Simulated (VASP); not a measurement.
Here is a VASP 6.6.1 calculation.

File INCAR:

```
SYSTEM = MgS
PREC = Accurate
ENCUT = 600
EDIFF = 1E-6
ISMEAR = 0
SIGMA = 0.02
LREAL = .FALSE.
LASPH = .TRUE.
NELM = 120
ALGO = Normal
ISIF = 2
LWAVE = .FALSE.
LCHARG = .FALSE.
GGA = PS
NBANDS = 16
GGA_COMPAT = .FALSE.
```

Contents of KPOINTS:

```
regular mesh
0
G
  6 6 6
  0 0 0
```

The input POSCAR:

```
MgS
1.0
    3.6641017066      0.0000000000      0.0000000000
    0.0000000000      3.6641017066      0.0000000000
    0.0000000000      0.0000000000      5.1818223700
Mg S
2 2
Direct
    0.0000000000      0.0000000000      0.0000000000
    0.5000000000      0.5000000000      0.5000000000
    0.5000000000      0.5000000000      0.0000000000
    0.0000000000      0.0000000000      0.5000000000
```

Potentials or basis: VASP PAW PBE potentials, release 64 (Mg, S).

Launch:

```bash
$ cat potpaw_PBE.64/Mg/POTCAR potpaw_PBE.64/S/POTCAR > POTCAR
$ mpirun -np 1 vasp_std > vasp.out
```

Problem. Estimate the pressure.

Solution. -0.2 GPa.

Problem. Estimate the band gap on the k mesh.

Solution. 2.73 eV.

Caveat: the PAW data sets were made with another functional, which shifts forces and pressure a little. A k mesh can miss the band edges.

Cost: the PBEsol single point behind this (4 atoms in its input) needed 66 s of wall time on one MPI rank of Intel Xeon 8481C. The host was shared with other jobs.
